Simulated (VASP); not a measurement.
# Ni3RhF (Pm-3m) in VASP: further runs

Ni3RhF is run at these levels: PBE; tasks: single point.

All numbers are computed with VASP 6.6.1; they aren't measurements. Logs are shortened: lines on timing, memory, paths and dates and some standing lists are left out, and cuts for length are marked.

## Step 1: The cell of the first run

It takes space group Pm-3m (No. 221, cubic). Conventional cell: a = 3.811 Å, b = 3.811 Å, c = 3.811 Å, α = 90.00°, β = 90.00°, γ = 90.00°. Within 3.6 Å of Rh (site symmetry m-3m) lie 12 Ni at 2.70 Å and 8 F at 3.30 Å. F (site symmetry m-3m) has 6 Ni at 1.91 Å within 2.5 Å. Within 2.5 Å of Ni (site symmetry 4/mmm) lie 2 F at 1.91 Å.

## Step 2: Single point, PBE

INCAR

```
PREC = Accurate
ENCUT = 600
EDIFF = 1E-6
ISMEAR = -1
SIGMA = 0.1
LREAL = False
LASPH = True
NELM = 120
ALGO = Normal
ISIF = 2
LWAVE = False
LCHARG = False
GGA = PE
NBANDS = 34
GGA_COMPAT = False
```

KPOINTS

```
Automatic mesh
0
Gamma
  5 5 5
```

POSCAR

```
Ni3RhF
1.0
    3.8113610000      0.0000000000      0.0000000000
    0.0000000000      3.8113610000      0.0000000000
    0.0000000000      0.0000000000      3.8113610000
Rh F Ni
1 1 3
Direct
    0.0000000000      0.0000000000      0.0000000000
    0.5000000000      0.5000000000      0.5000000000
    0.0000000000      0.5000000000      0.5000000000
    0.5000000000      0.0000000000      0.5000000000
    0.5000000000      0.5000000000      0.0000000000
```

Potentials or basis: VASP PAW PBE potentials, release 64 (Rh_pv, F, Ni).

Started as:

```
$ cat potpaw_PBE.64/Rh_pv/POTCAR potpaw_PBE.64/F/POTCAR potpaw_PBE.64/Ni/POTCAR > POTCAR
$ mpirun -np 1 vasp_std > vasp.out
```

OUTCAR:

```text
PREC = Accurate
   ENCUT = 600
   EDIFF = 1E-6
   ISMEAR = -1
   LREAL = False
   LASPH = True
   NELM = 120
   ISIF = 2
   GGA = PE

 ion  position               nearest neighbor table
   1  0.000  0.000  0.000-   3 2.70   4 2.70   5 2.70   3 2.70   4 2.70   3 2.70   5 2.70   3 2.70
                             4 2.70   5 2.70   4 2.70   5 2.70
   2  0.500  0.500  0.500-   3 1.91   4 1.91   5 1.91   5 1.91   4 1.91   3 1.91
   3  0.000  0.500  0.500-   2 1.91   2 1.91   4 2.70   5 2.70   1 2.70   5 2.70   1 2.70   4 2.70
                             1 2.70   1 2.70   4 2.70   5 2.70   5 2.70   4 2.70
   4  0.500  0.000  0.500-   2 1.91   2 1.91   3 2.70   5 2.70   1 2.70   5 2.70   1 2.70   3 2.70
                             5 2.70   5 2.70   1 2.70   3 2.70   1 2.70   3 2.70
   5  0.500  0.500  0.000-   2 1.91   2 1.91   3 2.70   4 2.70   1 2.70   3 2.70   4 2.70   1 2.70
                             4 2.70   4 2.70   1 2.70   3 2.70   3 2.70   1 2.70

  LATTYP: Found a simple cubic cell.
 ALAT       =     3.8113610000

  Lattice vectors:

 A1 = (   3.8113610000,   0.0000000000,   0.0000000000)
 A2 = (   0.0000000000,   3.8113610000,   0.0000000000)
 A3 = (   0.0000000000,   0.0000000000,   3.8113610000)

Analysis of symmetry for initial positions (statically):
=====================================================================
 Subroutine PRICEL returns:
 Original cell was already a primitive cell.

 Routine SETGRP: Setting up the symmetry group for a
 simple cubic supercell.

 Subroutine GETGRP returns: Found 48 space group operations
 (whereof 48 operations were pure point group operations)
 out of a pool of 48 trial point group operations.

The static configuration has the point symmetry O_h .

Analysis of symmetry for dynamics (positions and initial velocities):
=====================================================================
 Subroutine PRICEL returns:
 Original cell was already a primitive cell.

 Routine SETGRP: Setting up the symmetry group for a
 simple cubic supercell.

 Subroutine GETGRP returns: Found 48 space group operations
 (whereof 48 operations were pure point group operations)
 out of a pool of 48 trial point group operations.

The dynamic configuration has the point symmetry O_h .

 Subroutine INISYM returns: Found 48 space group operations
 (whereof 48 operations are pure point group operations),
 and found     1 'primitive' translations

----------------------------------------------------------------------------------------

                                     Primitive cell

  volume of cell :      55.3656

  direct lattice vectors                    reciprocal lattice vectors
     3.811361000  0.000000000  0.000000000     0.262373467  0.000000000  0.000000000
     0.000000000  3.811361000  0.000000000     0.000000000  0.262373467  0.000000000
     0.000000000  0.000000000  3.811361000     0.000000000  0.000000000  0.262373467

  length of vectors
     3.811361000  3.811361000  3.811361000     0.262373467  0.262373467  0.262373467

  position of ions in fractional coordinates (direct lattice)
     0.000000000  0.000000000  0.000000000
     0.500000000  0.500000000  0.500000000
     0.000000000  0.500000000  0.500000000
     0.500000000  0.000000000  0.500000000
     0.500000000  0.500000000  0.000000000

  ion indices of the primitive-cell ions
   primitive index   ion index
                 1           1
                 2           2
                 3           3
                 4           4
                 5           5

----------------------------------------------------------------------------------------

 KPOINTS: Automatic mesh

Automatic generation of k-mesh.
 Grid dimensions read from file:
 generate k-points for:    5    5    5

 Generating k-lattice:

  Cartesian coordinates                     Fractional coordinates (reciprocal lattice)
     0.052474693  0.000000000  0.000000000     0.200000000  0.000000000  0.000000000
     0.000000000  0.052474693  0.000000000     0.000000000  0.200000000  0.000000000
     0.000000000  0.000000000  0.052474693     0.000000000  0.000000000  0.200000000

  Length of vectors
     0.052474693  0.052474693  0.052474693

  Shift w.r.t. Gamma in fractional coordinates (k-lattice)
     0.000000000  0.000000000  0.000000000

 Subroutine IBZKPT returns following result:
 ===========================================

 Found     10 irreducible k-points:

 Following reciprocal coordinates:
            Coordinates               Weight
  0.000000  0.000000  0.000000      1.000000
  0.200000  0.000000  0.000000      6.000000
  0.400000  0.000000  0.000000      6.000000
  0.200000  0.200000  0.000000     12.000000
  0.400000  0.200000  0.000000     24.000000
  0.400000  0.400000  0.000000     12.000000
  0.200000  0.200000  0.200000      8.000000
  0.400000  0.200000  0.200000     24.000000
  0.400000  0.400000  0.200000     24.000000
  0.400000  0.400000  0.400000      8.000000
   k-points           NKPTS =     10   k-points in BZ     NKDIM =     10   number of bands    NBANDS=     34
   number of dos      NEDOS =    301   number of ions     NIONS =      5
   total plane-waves  NPLWV =  27000
   dimension x,y,z NGX =    30 NGY =   30 NGZ =   30
   dimension x,y,z NGXF=    60 NGYF=   60 NGZF=   60
   ions per type =               1   1   3
   NGX,Y,Z   is equivalent  to a cutoff of  13.09, 13.09, 13.09 a.u.
   NGXF,Y,Z  is equivalent  to a cutoff of  26.17, 26.17, 26.17 a.u.
 SYSTEM =  unknown system
   PREC   = accura    normal or accurate (medium, high low for compatibility)
   ISTART =      0    job   : 0-new  1-cont  2-samecut
   ICHARG =      2    charge: 1-file 2-atom 10-const
   ISPIN  =      1    spin polarized calculation?
   LNONCOLLINEAR =      F non collinear calculations
   LSORBIT =      F    spin-orbit coupling
   LASPH  =      T    aspherical Exc in radial PAW
   ENCUT  =  600.0 eV  44.10 Ry    6.64 a.u.   7.61  7.61  7.61*2*pi/ulx,y,z
   NELM   =    120;   NELMIN=  2; NELMDL= -5     # of ELM steps
   EDIFF  = 0.1E-05   stopping-criterion for ELM
   LREAL  =      F    real-space projection
   EDIFFG = 0.1E-04   stopping-criterion for IOM
   NSW    =      0    number of steps for IOM
   IBRION =     -1    ionic relax: 0-MD 1-quasi-New 2-CG
   NFREE  =      0    steps in history (QN), initial steepest desc. (CG)
   ISIF   =      2    stress and relaxation
   ISYM   =      2    0-nonsym 1-usesym 2-fastsym
   POTIM  = 0.5000    time-step for ionic-motion
   TEBEG  =    0.0;   TEEND  =   0.0 temperature during run
   PSTRESS=    0.0 pullay stress
   NELECT =      52.0000    total number of electrons
   NUPDOWN=      -1.0000    fix difference up-down
   EMIN   =  10.00;   EMAX   =-10.00  energy-range for DOS
   EFERMI =   0.00;   METHOD = LEGACY
   ISMEAR =    -1;   SIGMA  =   0.10  broadening in eV -4-tet -1-fermi 0-gaus
   EFERMI_NEDOS =   21; number of points for ismear=-14 and -15
   IALGO  =     38    algorithm
   IMIX   =      4    mixing-type and parameters
     AMIX     =   0.40;   BMIX     =  1.00
     AMIX_MAG =   1.60;   BMIX_MAG =  1.00
  volume/ion in A,a.u.               =      11.07        74.73
  Fermi-wavevector in a.u.,A,eV,Ry     =   1.603230  3.029666 34.971691  2.570347
  Thomas-Fermi vector in A             =   2.699926
   LORBIT       =      0    0 simple, 1 ext, 2 COOP (PROOUT), +10 PAW based schemes
   GGA     = PE    functional components
   LHFCALC =     F    Hartree Fock is set to
   AEXX    =    0.0000 exact exchange contribution
   IVDW    =     0    specifies the selected vdW correction
   LEPSILON=     F    determine dielectric tensor
   LRPA    =     F    only Hartree local field effects (RPA)
 non-spin polarized calculation
  energy-cutoff  :      600.00
  volume of cell :       55.37
 maximum number of plane-waves:      1863
   NGX = 15   NGY = 15   NGZ = 15

 number of electron      52.0000017 magnetization

 Free energy of the ion-electron system (eV)
  ---------------------------------------------------
  ext. energy  EPLUGINS =         0.00000000
  ---------------------------------------------------
  free energy    TOTEN  =       -23.30225020 eV

  energy without entropy =      -23.00016371  energy(sigma->0) =      -23.15120696

 E-fermi :   9.2308     XC(G=0): -13.0430

 val. band max:        9.1889070880   @ k =   0.2000   0.2000   0.0000
 cond. band min:       9.2380896728   @ k =   0.0000   0.0000   0.0000
 fundamental gap:      0.0491825848
 Fermi energy:         9.2307642061

 k-point     1 :       0.0000    0.0000    0.0000
  band No.  band energies     occupation
      1     -36.5530      2.00000
      2     -36.5530      2.00000
      3     -36.5530      2.00000
      4     -19.4108      2.00000
      5      -0.7606      2.00000
      6      -0.7606      2.00000
[... 26 lines left out ...]
     33      17.1450      0.00000
     34      20.6987      0.00000

 k-point     2 :       0.2000    0.0000    0.0000
  band No.  band energies     occupation
      1     -36.5557      2.00000
      2     -36.5530      2.00000
      3     -36.5530      2.00000
      4     -19.3720      2.00000
      5      -1.2093      2.00000
      6      -0.8086      2.00000
[... 26 lines left out ...]
     33      18.5896      0.00000
     34      20.0816      0.00000

 k-point     3 :       0.4000    0.0000    0.0000
  band No.  band energies     occupation
      1     -36.5601      2.00000
      2     -36.5529      2.00000
      3     -36.5529      2.00000
      4     -19.3083      2.00000
      5      -1.8177      2.00000
      6      -0.8833      2.00000
[... 26 lines left out ...]
     33      19.1471      0.00000
     34      19.1471      0.00000
[... 186 lines left out ...]
 k-point     9 :       0.4000    0.4000    0.2000
  band No.  band energies     occupation
      1     -36.5589      2.00000
      2     -36.5588      2.00000
      3     -36.5549      2.00000
      4     -19.1687      2.00000
      5      -1.8720      2.00000
      6      -1.8619      2.00000
[... 26 lines left out ...]
     33      17.6342      0.00000
     34      18.4128      0.00000

 k-point    10 :       0.4000    0.4000    0.4000
  band No.  band energies     occupation
      1     -36.5585      2.00000
      2     -36.5583      2.00000
      3     -36.5583      2.00000
      4     -19.1055      2.00000
      5      -1.9192      2.00000
      6      -1.9192      2.00000
[... 26 lines left out ...]
     33      16.4184      0.00000
     34      16.4184      0.00000

------------------------ aborting loop because EDIFF is reached ----------------------------------------

  FORCE on cell =-STRESS in cart. coord.  units (eV):
  Direction    XX          YY          ZZ          XY          YZ          ZX
  --------------------------------------------------------------------------------------
  -------------------------------------------------------------------------------------
  Total        6.1618099      6.1618099      6.1618099     -0.0000000     -0.0000000      0.0000000
  in kB      178.3111994    178.3111994    178.3111994     -0.0000000     -0.0000000      0.0000000
  external PRESSURE =     178.3111994 kB  Pullay stress =       0.0000000 kB

 VOLUME and BASIS-vectors are now :
 -----------------------------------------------------------------------------
  energy-cutoff  :      600.00
  volume of cell :       55.37
      direct lattice vectors                 reciprocal lattice vectors
     3.811361000  0.000000000  0.000000000     0.262373467  0.000000000  0.000000000
     0.000000000  3.811361000  0.000000000     0.000000000  0.262373467  0.000000000
     0.000000000  0.000000000  3.811361000     0.000000000  0.000000000  0.262373467

 POSITION                                       TOTAL-FORCE (eV/Angst)
 -----------------------------------------------------------------------------------
      0.00000      0.00000      0.00000         0.000000      0.000000      0.000000
      1.90568      1.90568      1.90568         0.000000      0.000000      0.000000
      0.00000      1.90568      1.90568         0.000000      0.000000      0.000000
      1.90568      0.00000      1.90568         0.000000      0.000000      0.000000
      1.90568      1.90568      0.00000         0.000000      0.000000      0.000000
 -----------------------------------------------------------------------------------
    total drift:                                0.000000      0.000000     -0.000000

  FREE ENERGIE OF THE ION-ELECTRON SYSTEM (eV)
  ---------------------------------------------------
  free  energy   TOTEN  =       -23.3022502035 eV

  energy  without entropy=      -23.0001637115  energy(sigma->0) =      -23.15120696
```

Run time: 22 s. Hardware: 1 thread of Intel Xeon 8259CL, shared host; peak memory 0.15 GiB.

Results:

* Free energy: -23.3023 eV
* Pressure: 17.8 GPa
* Band gap on the k mesh: zero (bands 26 and 27 overlap by 0.75 eV)

Levels at points of the mesh, in eV from the Fermi level:
```
           k point  band 24  band 25  band 26  band 27  band 28  band 29
(0.00, 0.00, 0.00)     0.01     0.01     0.56     0.56     0.56     3.97
```

Caveat: the cell stands under pressure; the run has no spin polarisation. With open d or f shells a metallic result of PBE can be an artefact of self-interaction; +U or a hybrid may open a gap.

## Step 3: Single point, PBE, non-collinear spin, zero start, spin-orbit coupling

INCAR

```
PREC     = Accurate       # precision mode
ENCUT    = 600            # plane-wave cutoff, eV
EDIFF    = 1E-6           # SCF threshold, eV
ISMEAR   = -1             # smearing method
SIGMA    = 0.1            # smearing width, eV
LREAL    = False          # projectors in reciprocal space
LASPH    = True           # aspherical terms in the spheres
NELM     = 200            # most SCF steps
ALGO     = Normal         # electronic algorithm
ISIF     = 2              # what is computed and relaxed
LWAVE    = False          # write WAVECAR
LCHARG   = False          # write CHGCAR
LNONCOLLINEAR= True           # non-collinear magnetism
MAGMOM   = 0 0 0 0 0 0 0 0 0 0 0 0 0 0 0 # initial moments
LORBIT   = 11             # projections on sites
LSORBIT  = True           # spin-orbit coupling
GGA_COMPAT= False        
LORBMOM  = True         
LMAXMIX  = 4              # l up to which the mixer works
GGA      = PE             # functional
NBANDS   = 67             # bands
```

KPOINTS is that of step 2.

POSCAR is that of step 2.

Potentials or basis: VASP PAW PBE potentials, release 64 (Rh_pv, F, Ni).

Started as:

```
$ cat potpaw_PBE.64/Rh_pv/POTCAR potpaw_PBE.64/F/POTCAR potpaw_PBE.64/Ni/POTCAR > POTCAR
$ mpirun -np 1 vasp_ncl > vasp.out
```

Wall time 86 s (1 thread of Intel Xeon 8259CL, shared host); peak memory 0.29 GiB.

Results (log left out):

| Item | Value |
| --- | --- |
| Free energy | -23.5042 eV |
| Pressure | 18.0 GPa |
| Net moment | 0.00 μB per cell |
| Valence electrons inside the program's atomic spheres | Rh 13.71; F 6.14; Ni 9.26 |

Moments on the atoms (μB; x, y, z):
```
Rh  0.00 0.00 0.00
F   0.00 0.00 0.00
Ni  0.00 0.00 0.00
Ni  0.00 0.00 0.00
Ni  0.00 0.00 0.00
```

Caveat: the cell stands under pressure.

The gap in the log of VASP goes by the Fermi energy; the results here count the filled bands.